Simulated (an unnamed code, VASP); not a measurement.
One calculation of Sn, two programs

Contents of INCAR:

```
  PREC = Accurate
  ENCUT = 520
  EDIFF = 1E-6
  ISMEAR = 0
  SIGMA = 0.15
  LREAL = False
  LASPH = True
  NELM = 100
  ALGO = Fast
  ISIF = 2
  LWAVE = False
  LCHARG = False
  GGA = PS
  NBANDS = 13
```

File KPOINTS:

```
regular mesh
0
Gamma
  20 20 20
```

File POSCAR:

```
Sn
1.0
   -1.6739263050      1.7755470000      2.2994948725
    1.7791516950     -1.7755470000      2.3771891275
    1.6739263050      1.7755470000     -2.2994948725
Sn
1
Direct
    0.0000000000      0.0000000000      0.0000000000
```

Input for the unnamed code:

```yaml
crystal:
  lattice:
    - [-1.673926305, 1.775547, 2.2994948725]
    - [1.779151695, -1.775547, 2.3771891275]
    - [1.673926305, 1.775547, -2.2994948725]
  atoms:
    - { symbol: Sn, position: [0.0, 0.0, 0.0] }
basis:
  ecutwfc: 420
kpoints:
  mp_grid: { grid: [20, 20, 20] }
hamiltonian:
  xc: pbesol
scf:
  occupations: { method: gaussian, width: 0.15 }
output:
  forces: true
  stress: true
  eigenvalues: true
```

Change from the starting cell: strain +0.0450 x Voigt [0, 0, 0, 0, 1, 0], atoms carried along.

Alike in both runs: task single point; functional PBEsol; k mesh 20 × 20 × 20; occupations gaussian, width 0.15 eV; no spin polarisation.

```csv
,VASP,unnamed code
version,VASP 6.6.1,unnamed code
potentials or method,"VASP PAW PBE potentials, release 64 (Sn_d)","scalar-relativistic, plane waves, PAW"
plane-wave cutoff (eV),520,420
valence electrons in the cell,14,14
```

The unnamed code gave:

- gap on the k mesh at the Fermi level (eV): none
- pressure (GPa): -3.5
- traceless stress, the component that is largest in VASP (GPa): -0.54

Question: Estimate VASP's values.

Answer: gap on the k mesh at the Fermi level (eV): none; pressure (GPa): -3.5; traceless stress, the component that is largest in VASP (GPa): -0.55.

VASP's potentials were made for PBE, not for PBEsol. A gap of «none» marks a metal or a gap that the smearing closes.

How long it took:

|  | unnamed code | VASP |
| --- | --- | --- |
| wall time | 80 s | not given |
| run on | 1 thread | 1 core |
| processor | Intel Xeon at 2.5 GHz (Skylake/Cascade Lake) | Intel Xeon 6975P-C (Granite Rapids) |
| launch command | `dft run input.yaml --threads 1 --pin off --max-ram 2560MiB --backend cpu --events-out ev --progress --plain --runs-dir out` | `mpirun -np 1 vasp_std > vasp.out` |

Each time is that of a single run on a host shared with other jobs, which can slow it. A time includes anything else that the run computed. The unnamed code was a development build.
